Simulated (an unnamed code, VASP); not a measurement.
# One calculation of CeO2, two programs

File POSCAR:

```
CeO2
1.0
    0.0000000000      2.7004365080      2.7004365080
    2.7004365080      0.0000000000      2.7004365080
    2.7004365080      2.7004365080      0.0000000000
Ce O
1 2
Direct
    0.0000000000      0.0000000000      0.0000000000
    0.2500000000      0.2500000000      0.2500000000
    0.7500000000      0.7500000000      0.7500000000
```

Contents of INCAR.step1:

```
PREC = Accurate ; ENCUT = 520
ISMEAR = 0 ; SIGMA = 0.05
LREAL = False ; LASPH = True
NELM = 60 ; NBANDS = 19
GGA = PE ; ALGO = Normal
EDIFF = 1E-4 ; LWAVE = True
LCHARG = False
```

File INCAR.step2:

```
PREC = Accurate ; ENCUT = 520
EDIFF = 1E-6 ; ISMEAR = 0
SIGMA = 0.05 ; LREAL = False
LASPH = True ; NELM = 60
ALGO = Normal ; ISIF = 2
LWAVE = False ; LCHARG = False
METAGGA = R2SCAN ; LMIXTAU = True
NBANDS = 19 ; ISTART = 1
```

File KPOINTS:

```
regular mesh
0
Gamma
  8 8 8
```

Input for the unnamed code:

```yaml
crystal:
  lattice:
    - [0.0, 2.7004365399, 2.7004365399]
    - [2.7004365399, 0.0, 2.7004365399]
    - [2.7004365399, 2.7004365399, 0.0]
  atoms:
    - { symbol: Ce, position: [0.0, 0.0, 0.0] }
    - { symbol: O, position: [0.25, 0.25, 0.25] }
    - { symbol: O, position: [0.75, 0.75, 0.75] }
basis:
  ecutwfc: 500
  ecutrho_ratio: 4
kpoints:
  mp_grid: { grid: [8, 8, 8] }
hamiltonian:
  xc: r2scan
scf:
  occupations: { method: gaussian, width: 0.05 }
output:
  forces: true
  stress: true
  eigenvalues: true
```

Alike in both runs: task single point; functional r2SCAN; k mesh 8 × 8 × 8; occupations gaussian, width 0.05 eV; no spin polarisation.

```csv
,VASP,unnamed code
version,VASP 6.6.1,unnamed code
potentials or method,"VASP PAW PBE potentials, release 64 (Ce, O)","scalar-relativistic, plane waves, PAW"
plane-wave cutoff (eV),520,500
valence electrons in the cell,24,24
```

|  | VASP | unnamed code | unnamed code less VASP |
| --- | --- | --- | --- |
| gap on the k mesh at the Fermi level (eV) | 2.23 | 2.27 | +0.042 |
| least direct gap on the mesh (eV) | 2.36 | 2.41 | +0.042 |
| pressure (GPa) | 3.8 | 4.0 | +0.26 |

VASP's potentials were made for PBE, not for r2SCAN.

Spin-orbit coupling is off throughout.

Time and hardware:

- unnamed code: 3.3 s of wall time on 4 threads of an Arm Neoverse V2, started by `dft run input.yaml --threads 4 --pin off --max-ram 7168MiB --backend cpu --events-out ev --progress --plain --runs-dir out`.

Each time is that of a single run on a shared host, so it is rough. A time includes anything else that the run computed. The unnamed code was a development build.
